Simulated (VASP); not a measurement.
Here is a VASP 6.6.1 calculation.

The input INCAR:

```
SYSTEM = MnS
PREC = Accurate
ENCUT = 520
EDIFF = 1E-6
ISMEAR = 0
SIGMA = 0.1
LREAL = .False.
LASPH = .True.
NELM = 150
ALGO = Normal
ISIF = 2
LWAVE = .False.
LCHARG = .False.
ISPIN = 2
MAGMOM = 4.29 0
LORBIT = 11
LMAXMIX = 4
GGA = PS
NBANDS = 20
```

File KPOINTS:

```
regular mesh
0
Gamma
  14 14 14
  0 0 0
```

Contents of POSCAR:

```
MnS
1.0
    0.0000000000      2.7043342018      2.7043342018
    2.7043342018      0.0000000000      2.7043342018
    2.7043342018      2.7043342018      0.0000000000
Mn S
1 1
Direct
    0.0000000000      0.0000000000      0.0000000000
    0.2500000000      0.2500000000      0.2500000000
```

Potentials or basis: VASP PAW PBE potentials, release 64 (Mn_pv, S).

Launch:

```console
$ cat potpaw_PBE.64/Mn_pv/POTCAR potpaw_PBE.64/S/POTCAR > POTCAR
$ mpirun -np 1 vasp_std > vasp.out
```

Task: What does it give for the net moment?

Result: 4.45 μB per cell.

Task: Predict the site moments.

Result: Mn +3.99; S +0.04 μB.

Task: Predict the pressure.

Result: 0.9 GPa.

Caveat: the PAW data sets were made with another functional, which shifts forces and pressure a little; a cell with one magnetic atom can't hold antiferromagnetic order, which such compounds often take.

The PBEsol single point behind this (2 atoms in its input) took 2.6 min on one MPI rank of Intel Xeon Platinum 8259CL (Skylake/Cascade Lake). The host was shared with other jobs.
